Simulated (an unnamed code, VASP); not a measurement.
# Na3Cl: VASP beside the unnamed code

```
Cl Na
1.0
     3.50951    0.00000    0.00000
     0.00000    3.50951    0.00000
     0.00000    0.00000    9.54979
Cl Na
1 3
Direct
  0.00000 0.00000 0.00000
  0.50000 0.50000 0.17433
  0.50000 0.50000 0.82567
  0.00000 0.00000 0.50000
```

Alike in both runs: task single point; functional PBEsol; k mesh 8 × 8 × 3; occupations fermi-dirac, width 0.05 eV; no spin polarisation.

|  | VASP | unnamed code |
| --- | --- | --- |
| version | VASP 6.6.1 | unnamed code |
| potentials or method | VASP PAW PBE potentials, release 64 (Cl, Na_pv) | unnamed-code PAW |
| plane-wave cutoff (eV) | 520 | 420 |
| valence electrons in the cell | 28 | 34 |

The unnamed code gave:

```
gap on the k mesh at the Fermi level (eV) : none
pressure (GPa)                            : -0.2
rms of the force components (eV/Å)        : 0.019
```

Task: Which values does VASP return?

Result: gap on the k mesh at the Fermi level (eV): none; pressure (GPa): -0.2; rms of the force components (eV/Å): 0.020.

VASP's potentials were made for PBE, not for PBEsol. Atom by atom the forces differ by 0.001 eV/Å (rms over components). A gap of «none» marks a metal or a gap that the smearing closes. VASP's potentials hold 28 valence electrons a cell and the unnamed code's 34, so a difference there can come from the potentials and not from the codes.

Run times:

|  | VASP | unnamed code |
| --- | --- | --- |
| wall time | not given | 2 s |
| run on | 1 core | 2 threads |
| processor | Intel Xeon 8259CL | Intel Xeon Platinum 8375C (Ice Lake) |
| launch command | `mpirun -np 1 vasp_std > vasp.out` | `dft run input.yaml --threads 2 --pin off --max-ram 5632MiB --backend cpu --events-out ev --progress --plain --runs-dir out` |

Each run was timed once on a shared host, so it is rough. A time includes anything else that the run computed. The unnamed code was a development build.
